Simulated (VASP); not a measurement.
# Ti2B3 (P-4m2) in VASP: relaxation of cell and atoms with PBE

Aim: the relaxation of cell and atoms of Ti2B3 with PBE.

Everything below comes from runs of VASP 6.6.1. Logs are shortened: lines on timing, memory, paths and dates and some standing lists are left out, and cuts for length are marked.

## 1. The cell of the first run

Symmetry: P-4m2, No. 115, tetragonal system. The conventional cell has a = 3.210 Å, b = 3.210 Å, c = 4.848 Å, α = 90.00°, β = 90.00°, γ = 90.00°. Ti (site symmetry 2mm) has 8 B at 2.21 to 2.48 Å and 4 Ti at 2.90 Å within 3.0 Å. Within 2.5 Å of B (site symmetry -4m2) lie 4 B at 1.87 Å and 4 Ti at 2.21 Å. B (site symmetry 2mm) has 2 B at 1.87 Å and 6 Ti at 2.34 to 2.48 Å within 2.5 Å.

## 2. Relaxation of cell and atoms, PBE

INCAR reads:

```
PREC = Accurate ; ENCUT = 600
EDIFF = 1E-6 ; ISMEAR = 0
SIGMA = 0.1 ; LREAL = False
LASPH = True ; NELM = 60
ALGO = Normal ; ISIF = 3
LWAVE = False ; LCHARG = False
GGA = PE ; IBRION = 2
NSW = 100 ; EDIFFG = -0.01
```

KPOINTS reads:

```
Automatic mesh
0
Gamma
  12 12 8
```

POSCAR reads:

```
Ti2B3
1.0
    3.2102102141      0.0000000000      0.0000000000
    0.0000000000      3.2102102141      0.0000000000
    0.0000000000      0.0000000000      4.8482178368
Ti B
2 3
Direct
    0.5000000000      0.0000000000      0.6866197389
    0.0000000000      0.5000000000      0.3133802611
    0.5000000000      0.5000000000      0.0000000000
    0.0000000000      0.5000000000      0.8011987632
    0.5000000000      0.0000000000      0.1988012368
```

Potentials or basis: VASP PAW PBE potentials, release 64 (Ti_sv, B).

Started as:

```
$ cat potpaw_PBE.64/Ti_sv/POTCAR potpaw_PBE.64/B/POTCAR > POTCAR
$ mpirun -np 1 vasp_std > vasp.out
```

OUTCAR:

```text
PREC = Accurate
   ENCUT = 600
   EDIFF = 1E-6
   ISMEAR = 0
   LREAL = False
   LASPH = True
   NELM = 60
   ISIF = 3
   GGA = PE
   IBRION = 2
   NSW = 100
   EDIFFG = -0.01

 ion  position               nearest neighbor table
   1  0.500  0.000  0.687-   3 2.21   3 2.21   4 2.34   4 2.34   4 2.34   4 2.34   5 2.37   5 2.48
                             2 2.90   2 2.90   2 2.90   2 2.90
   2  0.000  0.500  0.313-   3 2.21   3 2.21   5 2.34   5 2.34   5 2.34   5 2.34   4 2.37   4 2.48
                             1 2.90   1 2.90   1 2.90   1 2.90
   3  0.500  0.500  0.000-   4 1.87   5 1.87   5 1.87   4 1.87   1 2.21   1 2.21   2 2.21   2 2.21

   4  0.000  0.500  0.801-   3 1.87   3 1.87   1 2.34   1 2.34   1 2.34   1 2.34   2 2.37   2 2.48

   5  0.500  0.000  0.199-   3 1.87   3 1.87   2 2.34   2 2.34   2 2.34   2 2.34   1 2.37   1 2.48

  LATTYP: Found a simple tetragonal cell.
 ALAT       =     3.2102102141
 C/A-ratio  =     1.5102493337

  Lattice vectors:

 A1 = (   3.2102102141,   0.0000000000,   0.0000000000)
 A2 = (   0.0000000000,   3.2102102141,   0.0000000000)
 A3 = (   0.0000000000,   0.0000000000,   4.8482178368)

Analysis of symmetry for initial positions (statically):
=====================================================================
 Subroutine PRICEL returns:
 Original cell was already a primitive cell.

 Routine SETGRP: Setting up the symmetry group for a
 simple tetragonal supercell.

 Subroutine GETGRP returns: Found  8 space group operations
 (whereof  8 operations were pure point group operations)
 out of a pool of 16 trial point group operations.

The static configuration has the point symmetry D_2d.

Analysis of symmetry for dynamics (positions and initial velocities):
=====================================================================
 Subroutine PRICEL returns:
 Original cell was already a primitive cell.

 Routine SETGRP: Setting up the symmetry group for a
 simple tetragonal supercell.

 Subroutine GETGRP returns: Found  8 space group operations
 (whereof  8 operations were pure point group operations)
 out of a pool of 16 trial point group operations.

The dynamic configuration has the point symmetry D_2d.

 Subroutine INISYM returns: Found  8 space group operations
 (whereof  8 operations are pure point group operations),
 and found     1 'primitive' translations

----------------------------------------------------------------------------------------

                                     Primitive cell

  volume of cell :      49.9631

  direct lattice vectors                    reciprocal lattice vectors
     3.210210214  0.000000000  0.000000000     0.311506080  0.000000000  0.000000000
     0.000000000  3.210210214  0.000000000     0.000000000  0.311506080  0.000000000
     0.000000000  0.000000000  4.848217837     0.000000000  0.000000000  0.206261359

  length of vectors
     3.210210214  3.210210214  4.848217837     0.311506080  0.311506080  0.206261359

  position of ions in fractional coordinates (direct lattice)
     0.500000000  0.000000000  0.686619739
     0.000000000  0.500000000  0.313380261
     0.500000000  0.500000000  0.000000000
     0.000000000  0.500000000  0.801198763
     0.500000000  0.000000000  0.198801237

  ion indices of the primitive-cell ions
   primitive index   ion index
                 1           1
                 2           2
                 3           3
                 4           4
                 5           5

----------------------------------------------------------------------------------------

 KPOINTS: Automatic mesh

Automatic generation of k-mesh.
 Grid dimensions read from file:
 generate k-points for:   12   12    8

 Generating k-lattice:

  Cartesian coordinates                     Fractional coordinates (reciprocal lattice)
     0.025958840  0.000000000  0.000000000     0.083333333  0.000000000  0.000000000
     0.000000000  0.025958840  0.000000000     0.000000000  0.083333333  0.000000000
     0.000000000  0.000000000  0.025782670     0.000000000  0.000000000  0.125000000

  Length of vectors
     0.025958840  0.025958840  0.025782670

  Shift w.r.t. Gamma in fractional coordinates (k-lattice)
     0.000000000  0.000000000  0.000000000

 Subroutine IBZKPT returns following result:
 ===========================================

 Found    140 irreducible k-points:

 Following reciprocal coordinates:
            Coordinates               Weight
  0.000000  0.000000  0.000000      1.000000
  0.083333  0.000000  0.000000      4.000000
  0.166667  0.000000  0.000000      4.000000
  0.250000  0.000000  0.000000      4.000000
  0.333333  0.000000  0.000000      4.000000
  0.416667  0.000000  0.000000      4.000000
[... 16 lines left out ...]
  0.333333  0.333333  0.000000      4.000000
  0.416667  0.333333  0.000000      8.000000
 [... further k-points ...]
   k-points           NKPTS =    140   k-points in BZ     NKDIM =    140   number of bands    NBANDS=     20
   number of dos      NEDOS =    301   number of ions     NIONS =      5
   total plane-waves  NPLWV =  31360
   dimension x,y,z NGX =    28 NGY =   28 NGZ =   40
   dimension x,y,z NGXF=    56 NGYF=   56 NGZF=   80
   ions per type =               2   3
   NGX,Y,Z   is equivalent  to a cutoff of  14.50, 14.50, 13.72 a.u.
   NGXF,Y,Z  is equivalent  to a cutoff of  29.00, 29.00, 27.43 a.u.
 SYSTEM =  unknown system
   PREC   = accura    normal or accurate (medium, high low for compatibility)
   ISTART =      0    job   : 0-new  1-cont  2-samecut
   ICHARG =      2    charge: 1-file 2-atom 10-const
   ISPIN  =      1    spin polarized calculation?
   LNONCOLLINEAR =      F non collinear calculations
   LSORBIT =      F    spin-orbit coupling
   LASPH  =      T    aspherical Exc in radial PAW
   ENCUT  =  600.0 eV  44.10 Ry    6.64 a.u.   6.41  6.41  9.68*2*pi/ulx,y,z
   NELM   =     60;   NELMIN=  2; NELMDL= -5     # of ELM steps
   EDIFF  = 0.1E-05   stopping-criterion for ELM
   LREAL  =      F    real-space projection
   EDIFFG = -.1E-01   stopping-criterion for IOM
   NSW    =    100    number of steps for IOM
   IBRION =      2    ionic relax: 0-MD 1-quasi-New 2-CG
   NFREE  =      1    steps in history (QN), initial steepest desc. (CG)
   ISIF   =      3    stress and relaxation
   ISYM   =      2    0-nonsym 1-usesym 2-fastsym
   POTIM  = 0.5000    time-step for ionic-motion
   TEBEG  =    0.0;   TEEND  =   0.0 temperature during run
   PSTRESS=    0.0 pullay stress
   NELECT =      33.0000    total number of electrons
   NUPDOWN=      -1.0000    fix difference up-down
   EMIN   =  10.00;   EMAX   =-10.00  energy-range for DOS
   EFERMI =   0.00;   METHOD = LEGACY
   ISMEAR =     0;   SIGMA  =   0.10  broadening in eV -4-tet -1-fermi 0-gaus
   EFERMI_NEDOS =   21; number of points for ismear=-14 and -15
   IALGO  =     38    algorithm
   IMIX   =      4    mixing-type and parameters
     AMIX     =   0.40;   BMIX     =  1.00
     AMIX_MAG =   1.60;   BMIX_MAG =  1.00
  volume/ion in A,a.u.               =       9.99        67.43
  Fermi-wavevector in a.u.,A,eV,Ry     =   1.425705  2.694193 27.655689  2.032636
  Thomas-Fermi vector in A             =   2.546061
   LORBIT       =      0    0 simple, 1 ext, 2 COOP (PROOUT), +10 PAW based schemes
   GGA     = PE    functional components
   LHFCALC =     F    Hartree Fock is set to
   AEXX    =    0.0000 exact exchange contribution
   IVDW    =     0    specifies the selected vdW correction
   LEPSILON=     F    determine dielectric tensor
   LRPA    =     F    only Hartree local field effects (RPA)
 conjugate gradient relaxation of ions
 non-spin polarized calculation
 Gauss-broadening in eV      SIGMA  =   0.10
  energy-cutoff  :      600.00
  volume of cell :       49.96
 maximum number of plane-waves:      1707
 NGX is ok and might be reduce to    28

--------------------------------------- Ionic step        1  -------------------------------------------

 number of electron      33.0000006 magnetization

 Free energy of the ion-electron system (eV)
  ---------------------------------------------------
  ext. energy  EPLUGINS =         0.00000000
  ---------------------------------------------------
  free energy    TOTEN  =       -38.33238896 eV

  energy without entropy =      -38.32331426  energy(sigma->0) =      -38.32785161

------------------------ aborting loop because EDIFF is reached ----------------------------------------

  FORCE on cell =-STRESS in cart. coord.  units (eV):
  Direction    XX          YY          ZZ          XY          YZ          ZX
  --------------------------------------------------------------------------------------
  -------------------------------------------------------------------------------------
  Total        0.0288686      0.0288686      0.0659623      0.0000000      0.0000000      0.0000000
  in kB        0.9257364      0.9257364      2.1152283      0.0000000      0.0000000      0.0000000
  external PRESSURE =       1.3222337 kB  Pullay stress =       0.0000000 kB
[... 180 lines left out ...]
  energy  without entropy=      -38.3239006559  energy(sigma->0) =      -38.32844019

--------------------------------------- Ionic step        6  -------------------------------------------

 number of electron      33.0000006 magnetization

 Free energy of the ion-electron system (eV)
  ---------------------------------------------------
  ext. energy  EPLUGINS =         0.00000000
  ---------------------------------------------------
  free energy    TOTEN  =       -38.33300274 eV

  energy without entropy =      -38.32389160  energy(sigma->0) =      -38.32844717

 E-fermi :   8.5346     XC(G=0): -12.2479

 val. band max:        8.5291754618   @ k =   0.3333   0.3333   0.0000
 cond. band min:       8.5346972878   @ k =   0.5000   0.2500   0.0000
 fundamental gap:      0.0055218260
 Fermi energy:         8.5346203029

 k-point     1 :       0.0000    0.0000    0.0000
  band No.  band energies     occupation
      1     -47.9479      2.00000
      2     -47.8622      2.00000
      3     -24.4351      2.00000
      4     -24.1784      2.00000
      5     -24.1784      2.00000
      6     -24.1651      2.00000
[... 12 lines left out ...]
     19      10.3174      0.00000
[... 513 lines left out ...]
      4     -24.3201      2.00000
      5     -24.2738      2.00000
      6     -24.2206      2.00000
[... 12 lines left out ...]
     19      10.7298      0.00000
     20      11.0702      0.00000

 [... further k-points ...]

------------------------ aborting loop because EDIFF is reached ----------------------------------------

  FORCE on cell =-STRESS in cart. coord.  units (eV):
  Direction    XX          YY          ZZ          XY          YZ          ZX
  --------------------------------------------------------------------------------------
  -------------------------------------------------------------------------------------
  Total        0.0033843      0.0033843      0.0031360      0.0000000      0.0000000      0.0000000
  in kB        0.1084217      0.1084217      0.1004659      0.0000000      0.0000000      0.0000000
  external PRESSURE =       0.1057698 kB  Pullay stress =       0.0000000 kB
[... 20 lines left out ...]
  FREE ENERGIE OF THE ION-ELECTRON SYSTEM (eV)
  ---------------------------------------------------
  free  energy   TOTEN  =       -38.3330027446 eV

  energy  without entropy=      -38.3238915966  energy(sigma->0) =      -38.32844717

 reached required accuracy - stopping structural energy minimisation
```

Run time: 4 min. Hardware: 1 thread of Intel Xeon 6975P-C (Granite Rapids), shared host; peak memory 0.3 GiB.

What came out:

```
Free energy                           : -38.3330 eV
Relaxed volume                        : 10.00 Å³/atom
Relaxed cell                          : a = 3.211 Å, b = 3.211 Å, c = 4.849 Å, α = 90.00°, β = 90.00°, γ = 90.00°
Space group after relaxing (to 0.1 Å) : P-4m2 (No. 115)
Energy gained by relaxing             : 0.1 meV/atom
Ionic steps                           : 6
Pressure after relaxing               : 0.0 GPa
Band gap on the k mesh                : zero (an odd number of electrons rules out a gap without spin polarisation)
```

Forces on the atoms (eV/Å):
```
Ti   0.000  0.000  0.002
Ti   0.000  0.000 -0.002
B    0.000  0.000  0.000
B    0.000  0.000  0.000
B    0.000  0.000  0.000
```

Step by step:
| step | energy change (eV) | largest force (eV/Å) | pressure (GPa) | volume (Å³) |
| --- | --- | --- | --- | --- |
| 1 | 0.0000 | 0.0784 | 0.13 | 49.96 |
| 2 | -0.0004 | 0.0326 | -0.08 | 50.02 |
| 3 | -0.0005 | 0.0288 | -0.16 | 50.05 |
| 4 | -0.0006 | 0.0126 | 0.06 | 49.99 |
| 5 | -0.0006 | 0.0112 | 0.08 | 49.99 |
| 6 | -0.0006 | 0.0023 | 0.01 | 50.01 |

Final structure:
```
Ti B
1.0
     3.21145    0.00000    0.00000
     0.00000    3.21145    0.00000
     0.00000    0.00000    4.84917
Ti B
2 3
Direct
  0.50000 0.00000 0.68716
  0.00000 0.50000 0.31284
  0.50000 0.50000 0.00000
  0.00000 0.50000 0.79965
  0.50000 0.00000 0.20035
```

Caveat: an odd number of electrons without spin polarisation forces a metal; a magnetic or distorted state may lie lower.
